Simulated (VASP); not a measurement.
**W: electric field gradients with PBE**

The system is W.

```xyz
1
Lattice="-1.5973 1.5973 1.5973 1.5973 -1.5973 1.5973 1.5973 1.5973 -1.5973" Properties=species:S:1:pos:R:3 pbc="T T T"
W     0.0000    0.0000    0.0000
```

```json
{"Program": "VASP 6.6.1", "Task": "electric field gradients", "Functional": "PBE", "Potentials or basis": "VASP PAW PBE potentials, release 64 (W_sv)", "Cutoff": "520 eV", "k mesh": "14 × 14 × 14", "Occupations": "fermi-dirac, width 0.03 eV", "Spin": "no spin polarisation", "Dipole correction": "no", "Further INCAR settings": "ALGO = Normal; EDIFF = 1e-08; NBANDS = 13"}
```

* Pressure: -2.1 GPa
* Band gap on the k mesh: zero (band 7 reaches 16.00 eV, above the bottom of band 8 at 9.85 eV)

Levels at points of the mesh, in eV from the Fermi level:
```csv
k point,band 3,band 4,band 5,band 6,band 7,band 8,band 9,band 10,band 11,band 12
"(0.00, 0.00, 0.00)",-37.93,-37.93,-9.57,-1.28,-1.28,-1.28,2.10,2.10,14.37,14.37
"(0.50, 0.00, 0.00)",-38.31,-37.93,-6.19,-3.53,0.50,1.98,2.92,5.80,10.54,11.33
"(0.50, 0.50, 0.50)",-38.75,-38.75,-5.70,-5.70,4.87,4.87,4.87,7.94,7.94,7.94
```

It took 13 s on 1 thread of Intel(R) Xeon(R) Platinum 8488C (Sapphire Rapids), with other jobs on the host, peak memory 0.15 GiB.

Caveat: without QUAD_EFG the Cq values of the log hold for a quadrupole moment of 1 mb, not for the nuclei; spin-orbit coupling is left out, which moves the levels of the heavy elements.
